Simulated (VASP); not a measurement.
Crystal: Pt.

```
Pt
1.0
     2.53562    0.00000    0.00000
     0.00000    2.53562    0.00000
     0.00000    0.00000    2.53562
Pt
1
Direct
  0.00000 0.00000 0.00000
```

This isn't the form of Pt at room conditions, which is fcc.

* Program: VASP 6.6.1
* Task: relaxation of cell and atoms
* Functional: r2SCAN
* Potentials or basis: VASP PAW PBE potentials, release 64 (Pt)
* Cutoff: 600 eV
* k mesh: 12 × 12 × 12
* Occupations: fermi-dirac, width 0.05 eV
* Spin: collinear spin
* Starting moments: [1.0] μB

At the start: pressure 21.0 GPa; volume 16.30 Å³/atom.

Task: Where does the relaxation end?

Result: Over 17 steps the energy falls by 83.5 meV/atom and the volume is 17.68 Å³/atom (+8.5 %); space group Pm-3m (No. 221, to 0.1 Å) before and after; moment 0.00 μB per cell.

The path:
```tsv
step	energy change (eV)	largest force (eV/Å)	pressure (GPa)	volume (Å³)
1	0.0000	0.0000	21.04	16.30
2	0.3241	0.0000	-24.42	21.89
3	-0.0830	0.0000	-1.40	17.81
4	-0.0835	0.0000	-0.19	17.71
5	-0.0835	0.0000	0.15	17.68
6	-0.0835	0.0000	0.14	17.68
7	-0.0835	0.0000	0.14	17.68
8	-0.0835	0.0000	0.13	17.68
9	-0.0835	0.0000	0.13	17.68
10	-0.0835	0.0000	0.13	17.68
11	-0.0835	0.0000	0.13	17.68
12	-0.0835	0.0000	0.13	17.68
13	-0.0835	0.0000	0.13	17.68
14	-0.0835	0.0000	0.13	17.68
15	-0.0835	0.0000	0.12	17.68
16	-0.0835	0.0000	0.10	17.68
17	-0.0835	0.0000	0.07	17.68
```

Final structure:
```xyz
1
Lattice="2.6054 0.0000 0.0000 0.0000 2.6054 0.0000 0.0000 0.0000 2.6054" Properties=species:S:1:pos:R:3 pbc="T T T"
Pt    0.0000    0.0000    0.0000
```

Caveat: the PAW data sets were made with another functional, which shifts forces and pressure a little.

The r2SCAN cell relaxation behind this took 4.3 min of wall time on one MPI rank of Intel Xeon 6975P-C (Granite Rapids). Launch command: `mpirun -np 1 vasp_std > vasp.out`. The host was shared, so the time is rough.
